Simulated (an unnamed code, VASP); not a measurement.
One calculation of BeRh2, two programs

The input INCAR:

```
PREC = Accurate
ENCUT = 520
EDIFF = 1E-6
ISMEAR = 0
SIGMA = 0.1
LREAL = False
LASPH = True
NELM = 60
ALGO = Fast
ISIF = 2
LWAVE = False
LCHARG = False
GGA = PE
NBANDS = 41
```

The input KPOINTS:

```
regular mesh
0
Gamma
  8 8 8
```

Contents of POSCAR:

```
BeRh2
1.0
   -1.6913681310      1.6913681310      5.8808451788
    1.6913681310     -1.6913681310      5.8808451788
    1.6913681310      1.6913681310     -5.8808451788
Be Rh
2 4
Direct
    0.0000000000      0.0000000000      0.0000000000
    0.7500000000      0.2500000000      0.5000000000
    0.4165000000      0.4165000000      0.0000000000
    0.1665000000      0.6665000000      0.5000000000
    0.3335000000      0.8335000000      0.5000000000
    0.5835000000      0.5835000000      0.0000000000
```

Input for the unnamed code:

```yaml
crystal:
  lattice:
    - [-1.691368131, 1.691368131, 5.8808451788]
    - [1.691368131, -1.691368131, 5.8808451788]
    - [1.691368131, 1.691368131, -5.8808451788]
  atoms:
    - { symbol: Be, position: [0.0, 0.0, 0.0] }
    - { symbol: Be, position: [0.75, 0.25, 0.5] }
    - { symbol: Rh, position: [0.4165, 0.4165, 0.0] }
    - { symbol: Rh, position: [0.1665, 0.6665, 0.5] }
    - { symbol: Rh, position: [0.3335, 0.8335, 0.5] }
    - { symbol: Rh, position: [0.5835, 0.5835, 0.0] }
basis:
  ecutwfc: 420
kpoints:
  mp_grid: { grid: [8, 8, 8] }
hamiltonian:
  xc: pbe
scf:
  occupations: { method: gaussian, width: 0.1 }
  lower_state_search: "off"
output:
  forces: true
  stress: true
  eigenvalues: true
```

Alike in both runs: task single point; functional PBE; k mesh 8 × 8 × 8; occupations gaussian, width 0.1 eV; no spin polarisation.

|  | VASP | unnamed code |
| --- | --- | --- |
| version | VASP 6.6.1 | unnamed code |
| potentials or method | VASP PAW PBE potentials, release 64 (Be, Rh_pv) | scalar-relativistic, plane waves, PAW |
| plane-wave cutoff (eV) | 520 | 420 |
| valence electrons in the cell | 64 | 72 |

```tsv
	VASP	unnamed code	unnamed code less VASP
gap on the k mesh at the Fermi level (eV)	none	none	-
rms of the force components (eV/Å)	0.848	0.820	-0.0278
```

Atom by atom the forces differ by 0.028 eV/Å (rms over components). A gap of «none» marks a metal or a gap that the smearing closes. The functional is the same, so the differences come from potentials, cutoffs and numerics. VASP's potentials hold 64 valence electrons a cell and the unnamed code's 72, so a difference there can come from the potentials and not from the codes.

Time and hardware:

|  | unnamed code | VASP |
| --- | --- | --- |
| wall time | 4.2 s | not given |
| run on | 1 thread | 1 core |
| processor | Intel Xeon 6975P-C (Granite Rapids) | AMD EPYC 9R45 (Zen 5) |
| launch command | `dft run input.yaml --threads 1 --pin off --max-ram 2560MiB --backend cpu --events-out ev --progress --plain --runs-dir out` | `mpirun -np 1 vasp_std > vasp.out` |

Each time is that of a single run on a host shared with other jobs, which can slow it. A run may also have computed things that aren't shown. The unnamed code was a development build.
